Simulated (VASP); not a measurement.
# Be (I4_1/amd) in VASP: further runs

Be is run at these levels: PBE; tasks: single point, relaxation of cell and atoms.

Program: VASP 6.6.1. These are calculated values, not measurements. Logs are shortened: lines on timing, memory, paths and dates and some standing lists are left out, and cuts for length are marked.

## 1. The cell of the first run

The structure is tetragonal, space group I4_1/amd (No. 141). The conventional cell has a = 4.044 Å, b = 4.044 Å, c = 2.058 Å, α = 90.00°, β = 90.00°, γ = 90.00°. Be (site symmetry -4m2) has 10 Be at 2.06 to 2.54 Å within 2.7 Å.

## 2. Single point, PBE

File INCAR:

```
PREC     = Accurate       # precision mode
ENCUT    = 520            # plane-wave cutoff, eV
EDIFF    = 1E-7           # SCF threshold, eV
ISMEAR   = -1             # smearing method
SIGMA    = 0.08           # smearing width, eV
LREAL    = F              # projectors in reciprocal space
LASPH    = T              # aspherical terms in the spheres
NELM     = 80             # most SCF steps
ALGO     = Normal         # electronic algorithm
ISIF     = 2              # what is computed and relaxed
LWAVE    = F              # write WAVECAR
LCHARG   = F              # write CHGCAR
GGA      = PE             # functional
NBANDS   = 9              # bands
```

File KPOINTS:

```
Automatic mesh
0
Gamma
  21 21 21
```

File POSCAR:

```
Be
1.0
   -2.0219059354      2.0219059354      1.0290473541
    2.0219059354     -2.0219059354      1.0290473541
    2.0219059354      2.0219059354     -1.0290473541
Be
2
Direct
   -0.3750000000     -0.1250000000     -0.2500000000
    0.3750000000      0.1250000000      0.2500000000
```

Potentials or basis: VASP PAW PBE potentials, release 64 (Be).

Launch:

```sh
$ cat potpaw_PBE.64/Be/POTCAR > POTCAR
$ mpirun -np 1 vasp_std > vasp.out
```

OUTCAR:

```text
PREC = Accurate
   ENCUT = 520
   EDIFF = 1E-7
   ISMEAR = -1
   LREAL = F
   LASPH = T
   NELM = 80
   ISIF = 2
   GGA = PE

 ion  position               nearest neighbor table
   1  0.625  0.875  0.750-   2 2.09   2 2.09   2 2.09   2 2.09
   2  0.375  0.125  0.250-   1 2.09   1 2.09   1 2.09   1 2.09

  LATTYP: Found a body centered tetragonal cell.
 ALAT       =     4.0438118708
 C/A-ratio  =     0.5089491732

  Lattice vectors:

 A1 = (  -2.0219059354,   2.0219059354,   1.0290473541)
 A2 = (   2.0219059354,  -2.0219059354,   1.0290473541)
 A3 = (   2.0219059354,   2.0219059354,  -1.0290473541)

Analysis of symmetry for initial positions (statically):
=====================================================================
 Subroutine PRICEL returns:
 Original cell was already a primitive cell.

 Routine SETGRP: Setting up the symmetry group for a
 body centered tetragonal supercell.

 Subroutine GETGRP returns: Found 16 space group operations
 (whereof  4 operations were pure point group operations)
 out of a pool of 16 trial point group operations.

The static configuration has the point symmetry C_2h.
 The point group associated with its full space group is D_4h.

Analysis of symmetry for dynamics (positions and initial velocities):
=====================================================================
 Subroutine PRICEL returns:
 Original cell was already a primitive cell.

 Routine SETGRP: Setting up the symmetry group for a
 body centered tetragonal supercell.

 Subroutine GETGRP returns: Found 16 space group operations
 (whereof  4 operations were pure point group operations)
 out of a pool of 16 trial point group operations.

The dynamic configuration has the point symmetry C_2h.
 The point group associated with its full space group is D_4h.

 Subroutine INISYM returns: Found 16 space group operations
 (whereof  4 operations are pure point group operations),
 and found     1 'primitive' translations

----------------------------------------------------------------------------------------

                                     Primitive cell

  volume of cell :      16.8274

  direct lattice vectors                    reciprocal lattice vectors
    -2.021905935  2.021905935  1.029047354     0.000000000  0.247291425  0.485886289
     2.021905935 -2.021905935  1.029047354     0.247291425  0.000000000  0.485886289
     2.021905935  2.021905935 -1.029047354     0.247291425  0.247291425  0.000000000

  length of vectors
     3.038938249  3.038938249  3.038938249     0.545195868  0.545195868  0.349722887

  position of ions in fractional coordinates (direct lattice)
     0.625000000  0.875000000  0.750000000
     0.375000000  0.125000000  0.250000000

  ion indices of the primitive-cell ions
   primitive index   ion index
                 1           1
                 2           2

----------------------------------------------------------------------------------------

 KPOINTS: Automatic mesh

Automatic generation of k-mesh.
 Grid dimensions read from file:
 generate k-points for:   21   21   21

 Generating k-lattice:

  Cartesian coordinates                     Fractional coordinates (reciprocal lattice)
     0.000000000  0.011775782  0.023137442     0.047619048 -0.000000000  0.000000000
     0.011775782  0.000000000  0.023137442    -0.000000000  0.047619048  0.000000000
     0.011775782  0.011775782  0.000000000     0.000000000  0.000000000  0.047619048

  Length of vectors
     0.025961708  0.025961708  0.016653471

  Shift w.r.t. Gamma in fractional coordinates (k-lattice)
     0.000000000  0.000000000  0.000000000

 Subroutine IBZKPT returns following result:
 ===========================================

 Found    726 irreducible k-points:

 Following reciprocal coordinates:
            Coordinates               Weight
  0.000000  0.000000  0.000000      1.000000
  0.047619 -0.000000  0.000000      8.000000
  0.095238 -0.000000  0.000000      8.000000
  0.142857 -0.000000  0.000000      8.000000
  0.190476 -0.000000  0.000000      8.000000
  0.238095 -0.000000  0.000000      8.000000
[... 16 lines left out ...]
 -0.428571  0.047619  0.000000     16.000000
 -0.380952  0.047619 -0.000000     16.000000
 [... further k-points ...]
   k-points           NKPTS =    726   k-points in BZ     NKDIM =    726   number of bands    NBANDS=      9
   number of dos      NEDOS =    301   number of ions     NIONS =      2
   total plane-waves  NPLWV =  13824
   dimension x,y,z NGX =    24 NGY =   24 NGZ =   24
   dimension x,y,z NGXF=    48 NGYF=   48 NGZF=   48
   ions per type =               2
   NGX,Y,Z   is equivalent  to a cutoff of  13.13, 13.13, 13.13 a.u.
   NGXF,Y,Z  is equivalent  to a cutoff of  26.26, 26.26, 26.26 a.u.
 SYSTEM =  unknown system
   PREC   = accura    normal or accurate (medium, high low for compatibility)
   ISTART =      0    job   : 0-new  1-cont  2-samecut
   ICHARG =      2    charge: 1-file 2-atom 10-const
   ISPIN  =      1    spin polarized calculation?
   LNONCOLLINEAR =      F non collinear calculations
   LSORBIT =      F    spin-orbit coupling
   LASPH  =      T    aspherical Exc in radial PAW
   ENCUT  =  520.0 eV  38.22 Ry    6.18 a.u.   5.65  5.65  5.65*2*pi/ulx,y,z
   NELM   =     80;   NELMIN=  2; NELMDL= -5     # of ELM steps
   EDIFF  = 0.1E-06   stopping-criterion for ELM
   LREAL  =      F    real-space projection
   EDIFFG = 0.1E-05   stopping-criterion for IOM
   NSW    =      0    number of steps for IOM
   IBRION =     -1    ionic relax: 0-MD 1-quasi-New 2-CG
   NFREE  =      0    steps in history (QN), initial steepest desc. (CG)
   ISIF   =      2    stress and relaxation
   ISYM   =      2    0-nonsym 1-usesym 2-fastsym
   POTIM  = 0.5000    time-step for ionic-motion
   TEBEG  =    0.0;   TEEND  =   0.0 temperature during run
   PSTRESS=    0.0 pullay stress
   NELECT =       4.0000    total number of electrons
   NUPDOWN=      -1.0000    fix difference up-down
   EMIN   =  10.00;   EMAX   =-10.00  energy-range for DOS
   EFERMI =   0.00;   METHOD = LEGACY
   ISMEAR =    -1;   SIGMA  =   0.08  broadening in eV -4-tet -1-fermi 0-gaus
   EFERMI_NEDOS =   21; number of points for ismear=-14 and -15
   IALGO  =     38    algorithm
   IMIX   =      4    mixing-type and parameters
     AMIX     =   0.40;   BMIX     =  1.00
     AMIX_MAG =   1.60;   BMIX_MAG =  1.00
  volume/ion in A,a.u.               =       8.41        56.78
  Fermi-wavevector in a.u.,A,eV,Ry     =   1.014119  1.916408 13.992750  1.028438
  Thomas-Fermi vector in A             =   2.147328
   LORBIT       =      0    0 simple, 1 ext, 2 COOP (PROOUT), +10 PAW based schemes
   GGA     = PE    functional components
   LHFCALC =     F    Hartree Fock is set to
   AEXX    =    0.0000 exact exchange contribution
   IVDW    =     0    specifies the selected vdW correction
   LEPSILON=     F    determine dielectric tensor
   LRPA    =     F    only Hartree local field effects (RPA)
 non-spin polarized calculation
  energy-cutoff  :      520.00
  volume of cell :       16.83
 maximum number of plane-waves:       468
   NGX = 11   NGY = 11   NGZ = 11

 number of electron       4.0000000 magnetization

 Free energy of the ion-electron system (eV)
  ---------------------------------------------------
  ext. energy  EPLUGINS =         0.00000000
  ---------------------------------------------------
  free energy    TOTEN  =        -6.02826415 eV

  energy without entropy =       -6.01719605  energy(sigma->0) =       -6.02273010

 E-fermi :   6.5203     XC(G=0): -10.3940

 val. band max:        6.5183215083   @ k =  -0.0952   0.4286   0.0476
 cond. band min:       6.5212149737   @ k =  -0.1905   0.0476  -0.0000
 fundamental gap:      0.0028934655
 Fermi energy:         6.5202865131

 k-point     1 :       0.0000    0.0000    0.0000
  band No.  band energies     occupation
      1      -4.4671      2.00000
      2       7.3068      0.00011
      3       7.3068      0.00011
      4      13.5402      0.00000
      5      15.6565      0.00000
      6      22.0642      0.00000
      7      22.0642      0.00000
      8      25.7033      0.00000
      9      25.8861      0.00000

 k-point     2 :       0.0476   -0.0000    0.0000
  band No.  band energies     occupation
      1      -4.3921      2.00000
      2       7.2814      0.00015
      3       7.3580      0.00006
      4      13.7593      0.00000
      5      15.5708      0.00000
      6      21.8322      0.00000
      7      22.1045      0.00000
      8      25.1649      0.00000
      9      25.6869      0.00000

 k-point     3 :       0.0952   -0.0000    0.0000
  band No.  band energies     occupation
      1      -4.1671      2.00000
      2       7.2300      0.00028
      3       7.5049      0.00001
      4      14.3901      0.00000
      5      15.3236      0.00000
      6      21.2269      0.00000
      7      22.1988      0.00000
      8      23.6231      0.00000
      9      25.5892      0.00000

 k-point     4 :       0.1429   -0.0000    0.0000
  band No.  band energies     occupation
      1      -3.7922      2.00000
      2       7.2065      0.00038
      3       7.7277      0.00000
      4      14.9349      0.00000
      5      15.3719      0.00000
      6      20.3572      0.00000
      7      21.9057      0.00000
      8      22.2408      0.00000
      9      25.3680      0.00000
[... 205 lines left out ...]
 k-point    22 :      -0.4762    0.0476   -0.0000
  band No.  band energies     occupation
      1       1.6318      2.00000
      2       6.4666      1.32348
      3       8.8952      0.00000
      4       9.8126      0.00000
      5      14.0575      0.00000
      6      15.1471      0.00000
      7      20.0669      0.00000
      8      23.2034      0.00000
      9      24.7143      0.00000

 k-point    23 :      -0.4286    0.0476    0.0000
  band No.  band energies     occupation
      1       0.5156      2.00000
      2       7.3136      0.00010
      3       8.5038      0.00000
      4      10.1663      0.00000
      5      14.3987      0.00000
      6      16.3620      0.00000
      7      19.6093      0.00000
      8      23.7084      0.00000
      9      24.7957      0.00000

 k-point    24 :      -0.3810    0.0476   -0.0000
  band No.  band energies     occupation
      1      -0.5750      2.00000
      2       7.2907      0.00013
      3       8.4973      0.00000
      4      11.1842      0.00000
      5      14.9555      0.00000
      6      17.7665      0.00000
      7      19.2373      0.00000
      8      23.4099      0.00000
      9      24.2595      0.00000

 [... further k-points ...]

------------------------ aborting loop because EDIFF is reached ----------------------------------------

  FORCE on cell =-STRESS in cart. coord.  units (eV):
  Direction    XX          YY          ZZ          XY          YZ          ZX
  --------------------------------------------------------------------------------------
  -------------------------------------------------------------------------------------
  Total        1.1653295      1.1653295      1.1767719      0.0000000      0.0000000     -0.0000000
  in kB      110.9537733    110.9537733    112.0432301      0.0000000      0.0000000     -0.0000000
  external PRESSURE =     111.3169256 kB  Pullay stress =       0.0000000 kB

 VOLUME and BASIS-vectors are now :
 -----------------------------------------------------------------------------
  energy-cutoff  :      520.00
  volume of cell :       16.83
      direct lattice vectors                 reciprocal lattice vectors
    -2.021905935  2.021905935  1.029047354     0.000000000  0.247291425  0.485886289
     2.021905935 -2.021905935  1.029047354     0.247291425  0.000000000  0.485886289
     2.021905935  2.021905935 -1.029047354     0.247291425  0.247291425  0.000000000

 POSITION                                       TOTAL-FORCE (eV/Angst)
 -----------------------------------------------------------------------------------
      2.02191      1.01095      0.77179        -0.000000     -0.000000     -0.000000
     -0.00000      1.01095      0.25726         0.000000      0.000000      0.000000
 -----------------------------------------------------------------------------------
    total drift:                                0.000000      0.000000     -0.000000

  FREE ENERGIE OF THE ION-ELECTRON SYSTEM (eV)
  ---------------------------------------------------
  free  energy   TOTEN  =        -6.0282641477 eV

  energy  without entropy=       -6.0171960546  energy(sigma->0) =       -6.02273010
```

Wall time 1.9 min (1 thread of Oxide Virtual Turin-like, shared host); peak memory 0.17 GiB.

Results:

| Property | Result |
| --- | --- |
| Free energy | -6.0283 eV |
| Pressure | 11.1 GPa |
| Band gap on the k mesh | zero (bands 2 and 3 overlap by 5.44 eV) |

Stress tensor (GPa, compression positive):
```
11.10  0.00  0.00
 0.00 11.10  0.00
 0.00  0.00 11.20
```

Caveat: the cell stands under pressure.

## 3. Single point, PBE

File INCAR:

```
SYSTEM = Be
PREC     = Accurate       ! precision mode
ENCUT    = 520            ! plane-wave cutoff, eV
EDIFF    = 1E-6           ! SCF threshold, eV
ISMEAR   = -1             ! smearing method
SIGMA    = 0.08           ! smearing width, eV
LREAL    = .FALSE.        ! projectors in reciprocal space
LASPH    = .TRUE.         ! aspherical terms in the spheres
NELM     = 80             ! most SCF steps
ALGO     = Normal         ! electronic algorithm
ISIF     = 2              ! what is computed and relaxed
LWAVE    = .FALSE.        ! write WAVECAR
LCHARG   = .TRUE.         ! write CHGCAR
GGA      = PE             ! functional
LELF     = .TRUE.         ! ELF
LVHAR    = .TRUE.       
NBANDS   = 9              ! bands
```

File KPOINTS:

```
Automatic mesh
0
G
  21 21 21
  0 0 0
```

POSCAR is that of step 2.

Potentials or basis: VASP PAW PBE potentials, release 64 (Be).

Launch:

```sh
$ cat potpaw_PBE.64/Be/POTCAR > POTCAR
$ mpirun -np 1 vasp_std > vasp.out
```

Wall time 86 s (1 thread of Oxide Virtual Turin-like, shared host); peak memory 0.17 GiB.

Results (log left out):

```
Free energy            : -6.0283 eV
Pressure               : 11.1 GPa
Band gap on the k mesh : zero (bands 2 and 3 overlap by 5.44 eV)
```

Stress tensor (GPa, compression positive):
```
11.09  0.00  0.00
 0.00 11.09  0.00
 0.00  0.00 11.20
```

Levels at points of the mesh, in eV from the Fermi level:
| k point | band 1 | band 2 | band 3 | band 4 | band 5 | band 6 |
| --- | --- | --- | --- | --- | --- | --- |
| (0.00, 0.00, 0.00) | -10.99 | 0.79 | 0.79 | 7.02 | 9.14 | 15.54 |

Caveat: the cell stands under pressure.

## 4. Relaxation of cell and atoms, PBE, target pressure 11 GPa, at which the enthalpy is minimised

This run uses another cell than the first one, of 7.45 Å³/atom.

File INCAR:

```
PREC = Accurate ; ENCUT = 600
EDIFF = 1E-6 ; ISMEAR = -1
SIGMA = 0.08 ; LREAL = False
LASPH = True ; NELM = 100
ALGO = Normal ; ISIF = 3
LWAVE = False ; LCHARG = False
GGA = PE ; IBRION = 2
NSW = 60 ; EDIFFG = -0.005
PSTRESS = 110.0
```

File KPOINTS:

```
regular mesh
0
Gamma
  21 21 21
```

File POSCAR:

```
Be
1.0
   -1.8922110219      1.8922110219      1.0407160620
    1.8922110219     -1.8922110219      1.0407160620
    1.8922110219      1.8922110219     -1.0407160620
Be
2
Direct
   -0.3750000000     -0.1250000000     -0.2500000000
    0.3750000000      0.1250000000      0.2500000000
```

Launch:

```sh
$ cat potpaw_PBE.64/Be/POTCAR > POTCAR
$ mpirun -np 1 vasp_std > vasp.out
```

Run time: 5.3 min. Hardware: 1 thread of Oxide Virtual Turin-like, shared host; peak memory 0.16 GiB.

Results (log left out):

* Free energy: -6.0295 eV
* Relaxed volume: 8.42 Å³/atom
* Relaxed cell: a = 3.040 Å, b = 3.040 Å, c = 3.040 Å, α = 96.59°, β = 96.59°, γ = 140.41°
* Space group after relaxing (to 0.1 Å): I4_1/amd (No. 141)
* Energy change on relaxing (the run minimises the enthalpy): -138.2 meV/atom
* Ionic steps: 11
* Pressure after relaxing: 11.0 GPa
* Band gap on the k mesh: zero (bands 2 and 3 overlap by 5.44 eV)

Step by step:
```
step  energy change (eV)  largest force (eV/Å)  pressure (GPa)  volume (Å³)
   1              0.0000                0.0000           26.75        14.90
   2             -0.2428                0.0000           12.52        16.53
   3             -0.2908                0.0000            8.60        17.13
   4             -0.2853                0.0000            9.10        17.05
   5             -0.2778                0.0000           10.94        16.87
   6             -0.2792                0.0000           10.73        16.89
   7             -0.2795                0.0000           10.69        16.89
   8             -0.2770                0.0000           10.93        16.85
   9             -0.2765                0.0000           10.98        16.85
  10             -0.2766                0.0000           10.97        16.85
  11             -0.2763                0.0000           11.01        16.84
```

Final structure:
```
Be
1.0
    -2.02251    2.02251    1.02949
     2.02251   -2.02251    1.02949
     2.02251    2.02251   -1.02949
Be
2
Direct
  0.62500 0.87500 0.75000
  0.37500 0.12500 0.25000
```

Levels at points of the mesh, in eV from the Fermi level:
```tsv
k point	band 1	band 2	band 3	band 4	band 5	band 6
(0.00, 0.00, 0.00)	-10.98	0.79	0.79	7.02	9.13	15.53
```

Caveat: the cell is relaxed towards a set pressure, so the run minimises the enthalpy, not the energy.
